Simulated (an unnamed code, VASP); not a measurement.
**One calculation of Ti, two programs**

```
Ti
1.0
     2.93020    0.00000    0.00000
    -1.46510    2.53763    0.00000
     0.00000    0.00000    4.64859
Ti
2
Direct
  0.66667 0.33333 0.75000
  0.33333 0.66667 0.25000
```

Alike in both runs: task single point; functional HSE06; k mesh 5 × 5 × 3; occupations fermi-dirac, width 0.05 eV; no spin polarisation.

|  | VASP | unnamed code |
| --- | --- | --- |
| version | VASP 6.6.1 | unnamed code |
| potentials or method | VASP PAW PBE potentials, release 64 (Ti_sv) | unnamed-code PAW |
| plane-wave cutoff (eV) | 520 | 420 |
| valence electrons in the cell | 24 | 24 |

VASP gave:

* gap on the k mesh at the Fermi level (eV): none
* pressure (GPa): -1.8
* traceless stress, the component that is largest in VASP (GPa): -2.91

**Question.** Which values does the unnamed code return?

**Answer.** gap on the k mesh at the Fermi level (eV): none; pressure (GPa): -1.2; traceless stress, the component that is largest in VASP (GPa): -2.94.

A gap of «none» marks a metal or a gap that the smearing closes. With one functional, cell and mesh, what is left measures potentials, basis and numerics.

The k mesh is coarse, so the values compare programs but aren't converged.

Run times:

|  | VASP | unnamed code |
| --- | --- | --- |
| wall time | not given | 7.7 s |
| run on | 1 core | 2 threads |
| processor | AMD EPYC 7R13 (Zen 3) | AMD EPYC 7B13 (Zen 3) |
| launch command | `mpirun -np 1 vasp_std > vasp.out` | `dft run input.yaml --threads 2 --pin off --max-ram 5632MiB --backend cpu --events-out ev --progress --plain --runs-dir out` |

Each time is that of a single run on a host shared with other jobs, which can slow it. A run may also have computed things that aren't shown. The unnamed code was a development build. These times show the scale of the cost.
